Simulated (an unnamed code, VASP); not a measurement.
One calculation of SiC, two programs

File INCAR:

```
PREC = Accurate
ENCUT = 600
EDIFF = 1E-6
ISMEAR = 0
SIGMA = 0.05
LREAL = F
LASPH = T
NELM = 120
ALGO = Normal
ISIF = 2
LWAVE = F
LCHARG = F
GGA = PS
NBANDS = 26
GGA_COMPAT = F
```

KPOINTS

```
regular mesh
0
Gamma
  12 12 4
```

Contents of POSCAR:

```
SiC
1.0
    2.9241637117      0.0000000000      0.0000000000
   -1.4620818558      2.6656842728      0.0000000000
    0.0000000000      0.0000000000      9.3705023842
Si C
4 4
Direct
    0.6666666667      0.3333333333      0.9378278494
    0.3333333333      0.6666666667      0.4378278494
    0.0000000000      0.0000000000      0.6878973398
    0.0000000000      0.0000000000      0.1878973398
    0.6666666667      0.3333333333      0.7498191768
    0.3333333333      0.6666666667      0.2498191768
    0.0000000000      0.0000000000      0.5004546340
    0.0000000000      0.0000000000      0.0004546340
```

Input for the unnamed code:

```yaml
crystal:
  lattice:
    - [2.9241637117, 0.0, 0.0]
    - [-1.4620818558, 2.6656842728, 0.0]
    - [0.0, 0.0, 9.3705023842]
  atoms:
    - { symbol: Si, position: [0.6666666667, 0.3333333333, 0.9378278494] }
    - { symbol: Si, position: [0.3333333333, 0.6666666667, 0.4378278494] }
    - { symbol: Si, position: [0.0, 0.0, 0.6878973398] }
    - { symbol: Si, position: [0.0, 0.0, 0.1878973398] }
    - { symbol: C, position: [0.6666666667, 0.3333333333, 0.7498191768] }
    - { symbol: C, position: [0.3333333333, 0.6666666667, 0.2498191768] }
    - { symbol: C, position: [0.0, 0.0, 0.500454634] }
    - { symbol: C, position: [0.0, 0.0, 0.000454634] }
basis:
  ecutwfc: 520.0
kpoints:
  mp_grid: { grid: [12, 12, 4] }
hamiltonian:
  xc: pbesol
  pseudopotentials: { kind: paw, paw: { folder: soft_1 } }
scf:
  occupations: { method: gaussian, width: 0.05 }
output:
  forces: true
  stress: true
  eigenvalues: true
```

Change from the starting cell: normal strain along x -0.0500, normal strain along z -0.0700.

Alike in both runs: task single point; functional PBEsol; k mesh 12 × 12 × 4; occupations gaussian, width 0.05 eV; no spin polarisation.

|  | VASP | unnamed code |
| --- | --- | --- |
| version | VASP 6.6.1 | unnamed code |
| potentials or method | VASP PAW PBE potentials, release 64 (Si, C) | scalar-relativistic, plane waves, PAW |
| plane-wave cutoff (eV) | 600 | 520 |
| valence electrons in the cell | 32 | 32 |

The unnamed code gave:

| Item | Value |
| --- | --- |
| gap on the k mesh at the Fermi level (eV) | 1.69 |
| least direct gap on the mesh (eV) | 3.08 |
| pressure (GPa) | 36.1 |
| traceless stress, the component that is largest in VASP (GPa) | -26.39 |
| rms of the force components (eV/Å) | 0.669 |

Task: Which values does VASP return?

Result: gap on the k mesh at the Fermi level (eV): 1.68; least direct gap on the mesh (eV): 3.06; pressure (GPa): 36.3; traceless stress, the component that is largest in VASP (GPa): -26.55; rms of the force components (eV/Å): 0.673.

VASP's potentials were made for PBE, not for PBEsol, and the unnamed code warns of the same on its side. Atom by atom the forces differ by 0.004 eV/Å (rms over components). Both programs put the cell under a high pressure, so it lies far from rest at this level. The functional is the same, so the differences come from potentials, cutoffs and numerics.

Time and hardware:

- unnamed code: 26 s of wall time on 2 threads of an Arm Neoverse N1, started by `dft run input.yaml --threads 2 --pin off --max-ram 4096MiB --backend cpu --events-out ev --progress --plain --runs-dir out`.

Each time is that of a single run on a host shared with other jobs, which can slow it. A run may also have computed things that aren't shown. The unnamed code was a development build.
